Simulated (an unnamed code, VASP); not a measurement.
# One calculation of Cs, two programs

File INCAR:

```
SYSTEM = Cs
PREC = Accurate
ENCUT = 520
EDIFF = 1E-7
ISMEAR = -1
SIGMA = 0.1
LREAL = .False.
LASPH = .True.
NELM = 60
ALGO = Normal
ISIF = 2
LWAVE = .False.
LCHARG = .False.
NBANDS = 10
```

KPOINTS

```
regular mesh
0
Gamma
  9 9 9
  0 0 0
```

POSCAR

```
Cs
1.0
    0.0000000000      3.4847321325      3.4847321325
    3.4847321325      0.0000000000      3.4847321325
    3.4847321325      3.4847321325      0.0000000000
Cs
1
Direct
    0.0000000000      0.0000000000      0.0000000000
```

Input for the unnamed code:

```yaml
crystal:
  lattice:
    - [0.0, 3.4847321325, 3.4847321325]
    - [3.4847321325, 0.0, 3.4847321325]
    - [3.4847321325, 3.4847321325, 0.0]
  atoms:
    - { symbol: Cs, position: [0.0, 0.0, 0.0] }
hamiltonian:
  xc: lda
  pseudopotentials:
    kind: paw
    paw:
      Cs: "pseudopotentials/Cs.paw"
basis:
  ecutwfc: 420
  fft_grid_basis: typed
kpoints:
  mp_grid: { grid: [9, 9, 9], shift: [0, 0, 0] }
magnetization:
  spin_polarized: false
scf:
  occupations: { method: fermi_dirac, width: 0.1 }
  lower_state_search: "off"
output:
  stress: true
  write_density: true
  write_potential: true
  elf: true
  volumetric_format: npy
```

Alike in both runs: task single point; functional LDA; k mesh 9 × 9 × 9; occupations fermi-dirac, width 0.1 eV; no spin polarisation.

|  | VASP | unnamed code |
| --- | --- | --- |
| version | VASP 6.6.1 | unnamed code |
| potentials or method | VASP PAW LDA potentials, release 64 (Cs_sv), cutoff 520 eV | plane waves (420 eV) with PAW, scalar-relativistic |
| valence electrons in the cell | 9 | 9 |

|  | VASP | unnamed code | unnamed code less VASP |
| --- | --- | --- | --- |
| pressure (GPa) | 0.4 | 0.4 | +0.01 |

LDA's correlation is that of Perdew and Zunger in VASP and of Perdew and Wang (1992) in the unnamed code.

Neither program's run includes spin-orbit coupling.
